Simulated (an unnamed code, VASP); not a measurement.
**PbS in VASP and in the unnamed code**

File INCAR:

```
SYSTEM = PbS
PREC = Accurate
ENCUT = 500
EDIFF = 1E-6
ISMEAR = 0
SIGMA = 0.01
LREAL = .False.
LASPH = .True.
NELM = 120
ALGO = Normal
ISIF = 2
LWAVE = .False.
LCHARG = .False.
GGA = PE
NBANDS = 17
GGA_COMPAT = .False.
```

File KPOINTS:

```
Automatic mesh
0
Gamma
  6 6 6
  0 0 0
```

File POSCAR:

```
PbS
1.0
    0.0000000000      2.9426223331      2.9426223331
    2.9426223331      0.0000000000      2.9426223331
    2.9426223331      2.9426223331      0.0000000000
Pb S
1 1
Direct
    0.0000000000      0.0000000000      0.0000000000
    0.5000000000      0.5000000000      0.5000000000
```

Input for the unnamed code:

```yaml
crystal:
  lattice:
    - [0.0, 2.9426223331, 2.9426223331]
    - [2.9426223331, 0.0, 2.9426223331]
    - [2.9426223331, 2.9426223331, 0.0]
  atoms:
    - { symbol: Pb, position: [0.0, 0.0, 0.0] }
    - { symbol: S, position: [0.5, 0.5, 0.5] }
kpoints:
  mp_grid: { grid: [6, 6, 6] }
hamiltonian:
  xc: pbe
scf:
  occupations: { method: fixed }
  n_extra_bands: 4
output:
  forces: true
  stress: true
  eigenvalues: true
```

Alike in both runs: task single point; functional PBE; k mesh 6 × 6 × 6; no spin polarisation.

```csv
,VASP,unnamed code
version,VASP 6.6.1,unnamed code
potentials or method,"VASP PAW PBE potentials, release 64 (Pb_d, S)","plane waves, PAW"
plane-wave cutoff (eV),500,420
occupations,"gaussian, width 0.01 eV",fixed
valence electrons in the cell,20,20
```

```tsv
	VASP	unnamed code	unnamed code less VASP
gap on the k mesh at the Fermi level (eV)	0.28	0.27	-0.007
pressure (GPa)	3.7	3.7	+0.08
```

Neither program's run includes spin-orbit coupling.

Cost of the runs:

|  | VASP | unnamed code |
| --- | --- | --- |
| wall time | not given | 1.9 s |
| run on | 1 core | 2 threads |
| processor | Intel Xeon 8259CL | Intel Xeon at 2.5 GHz (Skylake/Cascade Lake) |
| launch command | `mpirun -np 1 vasp_std > vasp.out` | `dft run input.yaml --threads 2 --pin off --max-ram 3686MiB --backend cpu --events-out ev --progress --plain --runs-dir out` |

Each run was timed once on a host shared with other jobs, which can slow it. A time includes anything else that the run computed. The unnamed code was a development build.
